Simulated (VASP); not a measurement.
Write the native input for VASP 6.6.1 that does the following.

- Task: single point
- Functional: PBE
- Potentials or basis: VASP PAW PBE potentials, release 64 (K_sv, Zn, F)
- Cutoff: 600 eV
- k mesh: 6 × 6 × 6
- Occupations: gaussian, width 0.01 eV
- Spin: no spin polarisation
- Dipole correction: no
- Further INCAR settings: ALGO = Normal; EDIFF = 1e-06; NBANDS = 29

The structure of KZnF3 lies in POSCAR:

```
KZnF3
1.0
    4.0433003179      0.0000000000      0.0000000000
    0.0000000000      4.0433003179      0.0000000000
    0.0000000000      0.0000000000      4.0433003179
K Zn F
1 1 3
Direct
    0.0000000000      0.0000000000      0.0000000000
    0.5000000000      0.5000000000      0.5000000000
    0.5000000000      0.5000000000      0.0000000000
    0.0000000000      0.5000000000      0.5000000000
    0.5000000000      0.0000000000      0.5000000000
```

One way to write it, as run:

INCAR

```
SYSTEM = KZnF3
PREC = Accurate
ENCUT = 600
EDIFF = 1E-6
ISMEAR = 0
SIGMA = 0.01
LREAL = .False.
LASPH = .True.
NELM = 120
ALGO = Normal
ISIF = 2
LWAVE = .False.
LCHARG = .False.
GGA = PE
NBANDS = 29
GGA_COMPAT = .False.
```

KPOINTS

```
Automatic mesh
0
Gamma
  6 6 6
  0 0 0
```

Potentials or basis: VASP PAW PBE potentials, release 64 (K_sv, Zn, F).

Run with:

```sh
$ cat potpaw_PBE.64/K_sv/POTCAR potpaw_PBE.64/Zn/POTCAR potpaw_PBE.64/F/POTCAR > POTCAR
$ mpirun -np 1 vasp_std > vasp.out
```

Results of the run:

```json
{
 "Pressure": "5.3 GPa",
 "Band gap on the k mesh": "3.81 eV (least direct gap 5.69 eV)"
}
```

Caveat: the cell stands under pressure.

Wall time 32 s on 1 thread of Intel Xeon 8481C, with other jobs on the host, peak memory 0.2 GiB.
